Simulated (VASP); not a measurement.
Here is a VASP 6.6.1 calculation.

Contents of INCAR:

```
SYSTEM = CuI
ALGO = Normal
EDIFF = 1E-8
ENCUT = 600
GGA_COMPAT = .FALSE.
IBRION = 8
ISIF = 2
ISMEAR = 0
LASPH = .TRUE.
LCHARG = .TRUE.
LREAL = .FALSE.
LWAVE = .FALSE.
NBANDS = 16
NELM = 120
NSW = 1
PREC = Accurate
SIGMA = 0.01
```

File KPOINTS:

```
k-points
0
G
  8 8 8
  0 0 0
```

Contents of POSCAR:

```
CuI
1.0
    0.0000000000      2.9310199047      2.9310199047
    2.9310199047      0.0000000000      2.9310199047
    2.9310199047      2.9310199047      0.0000000000
Cu I
1 1
Direct
    0.0000000000      0.0000000000      0.0000000000
    0.2500000000      0.2500000000      0.2500000000
```

Potentials or basis: VASP PAW LDA potentials, release 64 (Cu, I).

Run with:

```sh
$ cat potpaw_LDA.64/Cu/POTCAR potpaw_LDA.64/I/POTCAR > POTCAR
$ mpirun -np 1 vasp_std > vasp.out
```

(1) Predict the highest phonon frequency at Γ, LO-TO splitting left out.

Answers

(1) 156 cm⁻¹.

Cost: the LDA phonon run behind this needed 1.9 min on one MPI rank of Intel Xeon 8481C. The host was shared with other jobs.
